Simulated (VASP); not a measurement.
# CdGa (P4/mmm) in VASP: further runs

The runs below take CdGa through single point, with PBE.

Program: VASP 6.6.1. These are calculated values, not measurements. Logs are shortened: lines on timing, memory, paths and dates and some standing lists are left out, and cuts for length are marked.

## (1) The cell of the first run

The structure is tetragonal, space group P4/mmm (No. 123). Conventional cell: a = 3.210 Å, b = 3.210 Å, c = 4.208 Å, α = 90.00°, β = 90.00°, γ = 90.00°. Cd (site symmetry 4/mmm) has 8 Ga at 3.10 Å and 6 Cd at 3.21 to 4.21 Å within 4.3 Å. Ga (site symmetry 4/mmm) has 8 Cd at 3.10 Å and 6 Ga at 3.21 to 4.21 Å within 4.3 Å.

## (2) Single point, PBE

File INCAR:

```
SYSTEM = CdGa
PREC     = Accurate       ! precision mode
ENCUT    = 520            ! plane-wave cutoff, eV
EDIFF    = 1E-7           ! SCF threshold, eV
ISMEAR   = 0              ! smearing method
SIGMA    = 0.1            ! smearing width, eV
LREAL    = .FALSE.        ! projectors in reciprocal space
LASPH    = .TRUE.         ! aspherical terms in the spheres
NELM     = 80             ! most SCF steps
ALGO     = Fast           ! electronic algorithm
ISIF     = 2              ! what is computed and relaxed
LWAVE    = .FALSE.        ! write WAVECAR
LCHARG   = .TRUE.         ! write CHGCAR
GGA      = PE             ! functional
LELF     = .TRUE.         ! ELF
LVHAR    = .TRUE.       
NBANDS   = 20             ! bands
```

File KPOINTS:

```
regular mesh
0
G
  6 6 4
  0 0 0
```

File POSCAR:

```
CdGa
1.0
    3.2102875628      0.0000000000      0.0000000000
    0.0000000000      3.2102875628      0.0000000000
    0.0000000000      0.0000000000      4.2077697698
Cd Ga
1 1
Direct
    0.5000000000      0.5000000000      0.5000000000
    0.0000000000      0.0000000000      0.0000000000
```

Potentials or basis: VASP PAW PBE potentials, release 64 (Cd, Ga_d).

The run is started by

```console
$ cat potpaw_PBE.64/Cd/POTCAR potpaw_PBE.64/Ga_d/POTCAR > POTCAR
$ mpirun -np 1 vasp_std > vasp.out
```

OUTCAR:

```text
SYSTEM = CdGa
   PREC = Accurate
   ENCUT = 520
   EDIFF = 1E-7
   ISMEAR = 0
   LREAL = .FALSE.
   LASPH = .TRUE.
   NELM = 80
   ISIF = 2
   GGA = PE

 ion  position               nearest neighbor table
   1  0.500  0.500  0.500-   2 3.10   2 3.10   2 3.10   2 3.10   2 3.10   2 3.10   2 3.10   2 3.10

   2  0.000  0.000  0.000-   1 3.10   1 3.10   1 3.10   1 3.10   1 3.10   1 3.10   1 3.10   1 3.10

  LATTYP: Found a simple tetragonal cell.
 ALAT       =     3.2102875628
 C/A-ratio  =     1.3107142857

  Lattice vectors:

 A1 = (   3.2102875628,   0.0000000000,   0.0000000000)
 A2 = (   0.0000000000,   3.2102875628,   0.0000000000)
 A3 = (   0.0000000000,   0.0000000000,   4.2077697698)

Analysis of symmetry for initial positions (statically):
=====================================================================
 Subroutine PRICEL returns:
 Original cell was already a primitive cell.

 Routine SETGRP: Setting up the symmetry group for a
 simple tetragonal supercell.

 Subroutine GETGRP returns: Found 16 space group operations
 (whereof 16 operations were pure point group operations)
 out of a pool of 16 trial point group operations.

The static configuration has the point symmetry D_4h.

Analysis of symmetry for dynamics (positions and initial velocities):
=====================================================================
 Subroutine PRICEL returns:
 Original cell was already a primitive cell.

 Routine SETGRP: Setting up the symmetry group for a
 simple tetragonal supercell.

 Subroutine GETGRP returns: Found 16 space group operations
 (whereof 16 operations were pure point group operations)
 out of a pool of 16 trial point group operations.

The dynamic configuration has the point symmetry D_4h.

 Subroutine INISYM returns: Found 16 space group operations
 (whereof 16 operations are pure point group operations),
 and found     1 'primitive' translations

----------------------------------------------------------------------------------------

                                     Primitive cell

  volume of cell :      43.3650

  direct lattice vectors                    reciprocal lattice vectors
     3.210287563  0.000000000  0.000000000     0.311498575  0.000000000  0.000000000
     0.000000000  3.210287563  0.000000000     0.000000000  0.311498575  0.000000000
     0.000000000  0.000000000  4.207769770     0.000000000  0.000000000  0.237655588

  length of vectors
     3.210287563  3.210287563  4.207769770     0.311498575  0.311498575  0.237655588

  position of ions in fractional coordinates (direct lattice)
     0.500000000  0.500000000  0.500000000
     0.000000000  0.000000000  0.000000000

  ion indices of the primitive-cell ions
   primitive index   ion index
                 1           1
                 2           2

----------------------------------------------------------------------------------------

 KPOINTS: regular mesh

Automatic generation of k-mesh.
 Grid dimensions read from file:
 generate k-points for:    6    6    4

 Generating k-lattice:

  Cartesian coordinates                     Fractional coordinates (reciprocal lattice)
     0.051916429  0.000000000  0.000000000     0.166666667  0.000000000  0.000000000
     0.000000000  0.051916429  0.000000000     0.000000000  0.166666667  0.000000000
     0.000000000  0.000000000  0.059413897     0.000000000  0.000000000  0.250000000

  Length of vectors
     0.051916429  0.051916429  0.059413897

  Shift w.r.t. Gamma in fractional coordinates (k-lattice)
     0.000000000  0.000000000  0.000000000

 Subroutine IBZKPT returns following result:
 ===========================================

 Found     30 irreducible k-points:

 Following reciprocal coordinates:
            Coordinates               Weight
  0.000000  0.000000  0.000000      1.000000
  0.166667  0.000000  0.000000      4.000000
  0.333333  0.000000  0.000000      4.000000
  0.500000  0.000000  0.000000      2.000000
  0.166667  0.166667  0.000000      4.000000
  0.333333  0.166667  0.000000      8.000000
[... 16 lines left out ...]
  0.333333  0.000000  0.500000      4.000000
  0.500000  0.000000  0.500000      2.000000
 [... further k-points ...]
   k-points           NKPTS =     30   k-points in BZ     NKDIM =     30   number of bands    NBANDS=     20
   number of dos      NEDOS =    301   number of ions     NIONS =      2
   total plane-waves  NPLWV =  18432
   dimension x,y,z NGX =    24 NGY =   24 NGZ =   32
   dimension x,y,z NGXF=    48 NGYF=   48 NGZF=   64
   ions per type =               1   1
   NGX,Y,Z   is equivalent  to a cutoff of  12.43, 12.43, 12.64 a.u.
   NGXF,Y,Z  is equivalent  to a cutoff of  24.86, 24.86, 25.29 a.u.
 SYSTEM =  CdGa
   PREC   = accura    normal or accurate (medium, high low for compatibility)
   ISTART =      0    job   : 0-new  1-cont  2-samecut
   ICHARG =      2    charge: 1-file 2-atom 10-const
   ISPIN  =      1    spin polarized calculation?
   LNONCOLLINEAR =      F non collinear calculations
   LSORBIT =      F    spin-orbit coupling
   LASPH  =      T    aspherical Exc in radial PAW
   ENCUT  =  520.0 eV  38.22 Ry    6.18 a.u.   5.97  5.97  7.82*2*pi/ulx,y,z
   NELM   =     80;   NELMIN=  2; NELMDL= -5     # of ELM steps
   EDIFF  = 0.1E-06   stopping-criterion for ELM
   LREAL  =      F    real-space projection
   EDIFFG = 0.1E-05   stopping-criterion for IOM
   NSW    =      0    number of steps for IOM
   IBRION =     -1    ionic relax: 0-MD 1-quasi-New 2-CG
   NFREE  =      0    steps in history (QN), initial steepest desc. (CG)
   ISIF   =      2    stress and relaxation
   ISYM   =      2    0-nonsym 1-usesym 2-fastsym
   POTIM  = 0.5000    time-step for ionic-motion
   TEBEG  =    0.0;   TEEND  =   0.0 temperature during run
   PSTRESS=    0.0 pullay stress
   NELECT =      25.0000    total number of electrons
   NUPDOWN=      -1.0000    fix difference up-down
   EMIN   =  10.00;   EMAX   =-10.00  energy-range for DOS
   EFERMI =   0.00;   METHOD = LEGACY
   ISMEAR =     0;   SIGMA  =   0.10  broadening in eV -4-tet -1-fermi 0-gaus
   EFERMI_NEDOS =   21; number of points for ismear=-14 and -15
   IALGO  =     68    algorithm
   IMIX   =      4    mixing-type and parameters
     AMIX     =   0.40;   BMIX     =  1.00
     AMIX_MAG =   1.60;   BMIX_MAG =  1.00
  volume/ion in A,a.u.               =      21.68       146.32
  Fermi-wavevector in a.u.,A,eV,Ry     =   1.362516  2.574782 25.258527  1.856449
  Thomas-Fermi vector in A             =   2.488999
   LORBIT       =      0    0 simple, 1 ext, 2 COOP (PROOUT), +10 PAW based schemes
   GGA     = PE    functional components
   LHFCALC =     F    Hartree Fock is set to
   AEXX    =    0.0000 exact exchange contribution
   IVDW    =     0    specifies the selected vdW correction
   LEPSILON=     F    determine dielectric tensor
   LRPA    =     F    only Hartree local field effects (RPA)
 non-spin polarized calculation
 RMM-DIIS sequential band-by-band and
 Gauss-broadening in eV      SIGMA  =   0.10
  energy-cutoff  :      520.00
  volume of cell :       43.37
 maximum number of plane-waves:      1188
 NGX is ok and might be reduce to    24

 number of electron      24.9999996 magnetization

 Free energy of the ion-electron system (eV)
  ---------------------------------------------------
  ext. energy  EPLUGINS =         0.00000000
  ---------------------------------------------------
  free energy    TOTEN  =        -3.54732666 eV

  energy without entropy =       -3.54144737  energy(sigma->0) =       -3.54438702

 E-fermi :   3.5387     XC(G=0): -10.6824

 val. band max:        3.5334405323   @ k =   0.5000   0.1667   0.2500
 cond. band min:       3.7913852376   @ k =   0.1667   0.1667   0.0000
 fundamental gap:      0.2579447053
 Fermi energy:         3.5386770285

 k-point     1 :       0.0000    0.0000    0.0000
  band No.  band energies     occupation
      1     -11.3122      2.00000
      2     -11.2702      2.00000
      3     -11.2051      2.00000
      4     -11.2051      2.00000
      5     -11.1716      2.00000
      6      -5.9607      2.00000
[... 12 lines left out ...]
     19      17.0132      0.00000
     20      17.0141      0.00000

 k-point     2 :       0.1667    0.0000    0.0000
  band No.  band energies     occupation
      1     -11.2941      2.00000
      2     -11.2545      2.00000
      3     -11.2181      2.00000
      4     -11.2027      2.00000
      5     -11.1819      2.00000
      6      -5.6308      2.00000
[... 12 lines left out ...]
     19      15.7600      0.00000
     20      17.1336      0.00000

 k-point     3 :       0.3333    0.0000    0.0000
  band No.  band energies     occupation
      1     -11.2776      2.00000
      2     -11.2440      2.00000
      3     -11.2044      2.00000
      4     -11.2022      2.00000
      5     -11.1978      2.00000
      6      -5.5027      2.00000
[... 12 lines left out ...]
     19      15.5803      0.00000
     20      17.4427      0.00000

 k-point     4 :       0.5000    0.0000    0.0000
  band No.  band energies     occupation
      1     -11.2727      2.00000
      2     -11.2569      2.00000
      3     -11.2124      2.00000
      4     -11.1953      2.00000
      5     -11.1764      2.00000
      6      -5.4755      2.00000
[... 12 lines left out ...]
     19      13.9391      0.00000
     20      15.8676      0.00000

 k-point     5 :       0.1667    0.1667    0.0000
  band No.  band energies     occupation
      1     -11.2663      2.00000
      2     -11.2487      2.00000
      3     -11.2182      2.00000
      4     -11.2148      2.00000
      5     -11.1942      2.00000
      6      -5.4397      2.00000
[... 12 lines left out ...]
     19      15.7540      0.00000
     20      16.1276      0.00000

 k-point     6 :       0.3333    0.1667    0.0000
  band No.  band energies     occupation
      1     -11.2489      2.00000
      2     -11.2439      2.00000
      3     -11.2189      2.00000
      4     -11.2131      2.00000
      5     -11.1997      2.00000
      6      -5.3298      2.00000
[... 12 lines left out ...]
     19      16.0110      0.00000
     20      16.2201      0.00000

 k-point     7 :       0.5000    0.1667    0.0000
  band No.  band energies     occupation
      1     -11.2574      2.00000
      2     -11.2454      2.00000
      3     -11.2311      2.00000
      4     -11.2115      2.00000
      5     -11.1703      2.00000
      6      -5.3707      2.00000
[... 12 lines left out ...]
     19      16.5169      0.00000
     20      17.4609      0.00000
[... 277 lines left out ...]
 k-point    20 :       0.5000    0.5000    0.2500
  band No.  band energies     occupation
      1     -11.2815      2.00000
      2     -11.2573      2.00000
      3     -11.2573      2.00000
      4     -11.1890      2.00000
      5     -11.1168      2.00000
      6      -5.6534      2.00000
[... 12 lines left out ...]
     19      15.4723      0.00000
     20      16.7612      0.00000

 k-point    21 :       0.0000    0.0000    0.5000
  band No.  band energies     occupation
      1     -11.3089      2.00000
      2     -11.2515      2.00000
      3     -11.2039      2.00000
      4     -11.2039      2.00000
      5     -11.1704      2.00000
      6      -5.6542      2.00000
[... 12 lines left out ...]
     19      12.5596      0.00000
     20      14.8362      0.00000

 k-point    22 :       0.1667    0.0000    0.5000
  band No.  band energies     occupation
      1     -11.2908      2.00000
      2     -11.2374      2.00000
      3     -11.2220      2.00000
      4     -11.2036      2.00000
      5     -11.1819      2.00000
      6      -5.5717      2.00000
[... 12 lines left out ...]
     19      15.1042      0.00000
     20      16.3682      0.00000

 k-point    23 :       0.3333    0.0000    0.5000
  band No.  band energies     occupation
      1     -11.2728      2.00000
      2     -11.2573      2.00000
      3     -11.2048      2.00000
      4     -11.2030      2.00000
      5     -11.1924      2.00000
      6      -5.6345      2.00000
[... 12 lines left out ...]
     19      16.2817      0.00000
     20      16.8415      0.00000

 k-point    24 :       0.5000    0.0000    0.5000
  band No.  band energies     occupation
      1     -11.2746      2.00000
      2     -11.2681      2.00000
      3     -11.2161      2.00000
      4     -11.2027      2.00000
      5     -11.1662      2.00000
      6      -5.7373      2.00000
[... 12 lines left out ...]
     19      16.3158      0.00000
     20      17.3538      0.00000

 [... further k-points ...]

------------------------ aborting loop because EDIFF is reached ----------------------------------------

  FORCE on cell =-STRESS in cart. coord.  units (eV):
  Direction    XX          YY          ZZ          XY          YZ          ZX
  --------------------------------------------------------------------------------------
  -------------------------------------------------------------------------------------
  Total       -0.1104190     -0.1104190     -0.7792011      0.0000000      0.0000000      0.0000000
  in kB       -4.0795715     -4.0795715    -28.7885828      0.0000000      0.0000000      0.0000000
  external PRESSURE =     -12.3159086 kB  Pullay stress =       0.0000000 kB

 VOLUME and BASIS-vectors are now :
 -----------------------------------------------------------------------------
  energy-cutoff  :      520.00
  volume of cell :       43.37
      direct lattice vectors                 reciprocal lattice vectors
     3.210287563  0.000000000  0.000000000     0.311498575  0.000000000  0.000000000
     0.000000000  3.210287563  0.000000000     0.000000000  0.311498575  0.000000000
     0.000000000  0.000000000  4.207769770     0.000000000  0.000000000  0.237655588

 POSITION                                       TOTAL-FORCE (eV/Angst)
 -----------------------------------------------------------------------------------
      1.60514      1.60514      2.10388         0.000000      0.000000      0.000000
      0.00000      0.00000      0.00000         0.000000      0.000000      0.000000
 -----------------------------------------------------------------------------------
    total drift:                                0.000000      0.000000     -0.000000

  FREE ENERGIE OF THE ION-ELECTRON SYSTEM (eV)
  ---------------------------------------------------
  free  energy   TOTEN  =        -3.5473266597 eV

  energy  without entropy=       -3.5414473710  energy(sigma->0) =       -3.54438702
```

Wall time 21 s (1 thread of Intel Xeon 8481C, shared host); peak memory 0.16 GiB.

Results:

| Property | Result |
| --- | --- |
| Free energy | -3.5473 eV |
| Pressure | -1.2 GPa |
| Band gap on the k mesh | zero (an odd number of electrons rules out a gap without spin polarisation) |

Stress tensor (GPa, compression positive):
```
-0.41  0.00  0.00
 0.00 -0.41  0.00
 0.00  0.00 -2.88
```

Levels at points of the mesh, in eV from the Fermi level:
| k point | band 8 | band 9 | band 10 | band 11 | band 12 | band 13 | band 14 | band 15 | band 16 | band 17 |
| --- | --- | --- | --- | --- | --- | --- | --- | --- | --- | --- |
| (0.00, 0.00, 0.00) | -8.98 | -8.51 | -8.51 | -8.38 | -0.84 | 0.49 | 4.65 | 4.65 | 8.33 | 8.62 |
| (0.50, 0.00, 0.00) | -8.65 | -8.62 | -8.49 | -6.23 | -4.50 | 3.21 | 3.46 | 4.19 | 4.71 | 7.73 |
| (0.50, 0.50, 0.00) | -8.79 | -8.55 | -8.12 | -2.52 | -1.79 | -1.79 | 0.29 | 4.42 | 6.52 | 6.52 |
| (0.00, 0.00, 0.50) | -8.57 | -8.57 | -8.38 | -7.83 | -6.29 | 6.42 | 6.42 | 8.38 | 8.64 | 8.64 |
| (0.50, 0.00, 0.50) | -8.62 | -8.50 | -8.38 | -4.11 | -2.97 | -2.67 | -1.84 | 7.90 | 10.55 | 11.47 |
| (0.50, 0.50, 0.50) | -8.97 | -8.42 | -8.11 | -2.39 | 0.59 | 0.59 | 1.49 | 1.49 | 2.08 | 2.23 |

Caveat: the k points lie up to 0.37 Å⁻¹ apart, too coarse for converged energies and pressures of a metal.

(Continued in part 2 of 2.)

The gap in the log of VASP goes by the Fermi energy; the results here count the filled bands.